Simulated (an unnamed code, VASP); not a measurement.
**One calculation of AlH3, two programs**

POSCAR

```
AlH3
1.0
    5.3791188200      0.0000000000      0.0000000000
    0.0000000000      7.3403833200      0.0000000000
    0.0000000000      0.0000000000      5.7476738100
Al H
6 18
Direct
    0.7122223100      0.9143389000      0.0000000000
    0.2877776900      0.0856611000      0.0000000000
    0.2122223100      0.5856611000      0.5000000000
    0.5000000000      0.0000000000      0.5000000000
    0.7877776900      0.4143389000      0.5000000000
    0.0000000000      0.5000000000      0.0000000000
    0.2972226100      0.0840336000      0.2983515700
    0.5981936500      0.1379122400      0.0000000000
    0.3256605100      0.8008995400      0.5000000000
    0.7027773900      0.9159664000      0.2983515700
    0.1743394900      0.3008995400      0.0000000000
    0.0981936500      0.3620877600      0.5000000000
    0.2027773900      0.5840336000      0.2016484300
    0.9018063500      0.6379122400      0.5000000000
    0.6743394900      0.1991004600      0.5000000000
    0.0000000000      0.0000000000      0.0000000000
    0.4018063500      0.8620877600      0.0000000000
    0.8256605100      0.6991004600      0.0000000000
    0.7972226100      0.4159664000      0.2016484300
    0.2027773900      0.5840336000      0.7983515700
    0.7027773900      0.9159664000      0.7016484300
    0.7972226100      0.4159664000      0.7983515700
    0.2972226100      0.0840336000      0.7016484300
    0.5000000000      0.5000000000      0.5000000000
```

INCAR.step1

```
PREC = Accurate
ENCUT = 520
ISMEAR = -1
SIGMA = 0.01
LREAL = Auto
LASPH = True
NELM = 60
NBANDS = 36
GGA = PE
ALGO = Normal
EDIFF = 1E-4
LWAVE = True
LCHARG = False
```

File INCAR.step2:

```
PREC = Accurate
ENCUT = 520
EDIFF = 1E-8
ISMEAR = -1
SIGMA = 0.01
LREAL = Auto
LASPH = True
NELM = 60
ALGO = Normal
ISIF = 2
LWAVE = False
LCHARG = False
METAGGA = R2SCAN
LMIXTAU = True
LEFG = True
NBANDS = 36
ISTART = 1
```

KPOINTS

```
Automatic mesh
0
Gamma
  5 4 5
```

Input for the unnamed code:

```yaml
crystal:
  lattice:
    - [5.37911882, 0.0, 0.0]
    - [0.0, 7.34038332, 0.0]
    - [0.0, 0.0, 5.74767381]
  atoms:
    - { symbol: Al, position: [0.71222231, 0.9143389, 0.0] }
    - { symbol: Al, position: [0.28777769, 0.0856611, 0.0] }
    - { symbol: Al, position: [0.21222231, 0.5856611, 0.5] }
    - { symbol: Al, position: [0.5, 0.0, 0.5] }
    - { symbol: Al, position: [0.78777769, 0.4143389, 0.5] }
    - { symbol: Al, position: [0.0, 0.5, 0.0] }
    - { symbol: H, position: [0.29722261, 0.0840336, 0.29835157] }
    - { symbol: H, position: [0.59819365, 0.13791224, 0.0] }
    - { symbol: H, position: [0.32566051, 0.80089954, 0.5] }
    - { symbol: H, position: [0.70277739, 0.9159664, 0.29835157] }
    - { symbol: H, position: [0.17433949, 0.30089954, 0.0] }
    - { symbol: H, position: [0.09819365, 0.36208776, 0.5] }
    - { symbol: H, position: [0.20277739, 0.5840336, 0.20164843] }
    - { symbol: H, position: [0.90180635, 0.63791224, 0.5] }
    - { symbol: H, position: [0.67433949, 0.19910046, 0.5] }
    - { symbol: H, position: [0.0, 0.0, 0.0] }
    - { symbol: H, position: [0.40180635, 0.86208776, 0.0] }
    - { symbol: H, position: [0.82566051, 0.69910046, 0.0] }
    - { symbol: H, position: [0.79722261, 0.4159664, 0.20164843] }
    - { symbol: H, position: [0.20277739, 0.5840336, 0.79835157] }
    - { symbol: H, position: [0.70277739, 0.9159664, 0.70164843] }
    - { symbol: H, position: [0.79722261, 0.4159664, 0.79835157] }
    - { symbol: H, position: [0.29722261, 0.0840336, 0.70164843] }
    - { symbol: H, position: [0.5, 0.5, 0.5] }
kpoints:
  mp_grid: { grid: [5, 4, 5] }
scf:
  occupations: { method: fermi_dirac, width: 0.01 }
hamiltonian:
  xc: r2scan
  pseudopotentials: { kind: paw }
output:
  forces: true
  stress: true
  populations: true
  efg:
    quadrupole_moments_barn: { Al: 0.1466, H: 0.00285783 }
    contact_densities: true
```

Alike in both runs: task electric field gradients; functional r2SCAN; k mesh 5 × 4 × 5; occupations fermi-dirac, width 0.01 eV; no spin polarisation.

|  | VASP | unnamed code |
| --- | --- | --- |
| version | VASP 6.6.1 | unnamed code |
| potentials or method | VASP PAW PBE potentials, release 64 (Al, H) | plane-wave PAW, scalar-relativistic |
| plane-wave cutoff (eV) | 520 | 500 |
| valence electrons in the cell | 36 | 36 |

```tsv
	VASP	unnamed code	unnamed code less VASP
gap on the k mesh at the Fermi level (eV)	3.97	3.97	+0.001
pressure (GPa)	-0.2	0.2	+0.36
rms of the force components (eV/Å)	0.006	0.008	+0.0019
size of Vzz on the site where it differs most (V/Å²)	8.8	8.2	-0.55
```

VASP's potentials were made for PBE, not for r2SCAN. Atom by atom the forces differ by 0.003 eV/Å (rms over components).

Time and hardware:

|  | unnamed code | VASP |
| --- | --- | --- |
| wall time | 23 s | not given |
| run on | 4 threads | 1 core |
| processor | Arm Neoverse N1 | Intel Xeon Platinum 8259CL (Skylake/Cascade Lake) |
| launch command | `dft run input.yaml --threads 4 --pin off --max-ram 8192MiB --backend cpu --events-out ev --progress --plain --runs-dir out` | `mpirun -np 1 vasp_std > vasp.out` |

Each time is that of a single run on a shared host, so it is rough. A time includes anything else that the run computed. The unnamed code was a development build. These times show the scale of the cost.
